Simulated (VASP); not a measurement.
A run of VASP 6.6.1 is set up as follows.

INCAR

```
SYSTEM = C5F
PREC     = Accurate       ! precision mode
ENCUT    = 1010           ! plane-wave cutoff, eV
EDIFF    = 1E-6           ! SCF threshold, eV
ISMEAR   = 0              ! smearing method
SIGMA    = 0.03           ! smearing width, eV
LREAL    = .False.        ! projectors in reciprocal space
LASPH    = .True.         ! aspherical terms in the spheres
NELM     = 120            ! most SCF steps
ALGO     = Normal         ! electronic algorithm
ISIF     = 2              ! what is computed and relaxed
LWAVE    = .False.        ! write WAVECAR
LCHARG   = .True.         ! write CHGCAR
LDIPOL   = .True.       
IDIPOL   = 3            
DIPOL    = 0.5 0.5 0.500
GGA      = PE             ! functional
IVDW     = 12             ! dispersion correction
LELF     = .True.         ! ELF
LVHAR    = .True.       
LVACPOTAV= .True.       
NBANDS   = 39             ! bands
GGA_COMPAT= .False.      
NELMDL   = -8
```

KPOINTS

```
regular mesh
0
Gamma
  12 12 1
  0 0 0
```

File POSCAR:

```
C5F
1.0
    2.5151588677      0.0000000288      0.0000000000
   -1.2575794588      2.1781914596      0.0000000000
    0.0000000000      0.0000000000     25.2478695664
C F
10 2
Direct
    1.0000000000      0.0000000000      0.3272098714
    0.6666666667      0.3333333333      0.3472033873
    0.6666666667      0.3333333333      0.4084636124
    0.3333333333      0.6666666667      0.4288147733
    0.3333333333      0.6666666667      0.4898292777
    0.0000000000      0.0000000000      0.5101727007
    0.0000000000      0.0000000000      0.5711872058
    0.6666666667      0.3333333333      0.5915383663
    0.6666666667      0.3333333333      0.6527985916
    0.3333333333      0.6666666667      0.6727921070
    0.3333333333      0.6666666667      0.7270404922
    1.0000000000      0.0000000000      0.2729614862
```

Potentials or basis: VASP PAW PBE potentials, release 64 (C_h, F_h).

The run is started by

```sh
$ cat potpaw_PBE.64/C_h/POTCAR potpaw_PBE.64/F_h/POTCAR > POTCAR
$ mpirun -np 1 vasp_std > vasp.out
```

Problem. What does it give for the dispersion energy per atom?

Solution. -0.151 eV.

Problem. Estimate the band gap on the k mesh.

Solution. 4.47 eV (least direct gap 4.70 eV).

Problem. What does it give for the largest force?

Solution. 0.047 eV/Å.

Forces in eV/Å, atoms in the order of the input:
```
C    0.000  0.000  0.036
C    0.000  0.000  0.007
C    0.000  0.000  0.001
C    0.000  0.000  0.000
C    0.000  0.000  0.001
C    0.000  0.000 -0.001
C    0.000  0.000  0.000
C    0.000  0.000 -0.001
C    0.000  0.000 -0.007
C    0.000  0.000 -0.036
F    0.000  0.000  0.047
F    0.000  0.000 -0.047
```

Cost: the PBE+D3(BJ) single point behind this (12 atoms in its input) needed 6.7 min of wall time on one MPI rank of Intel Xeon Platinum 8488C (Sapphire Rapids). The host was shared with other jobs.
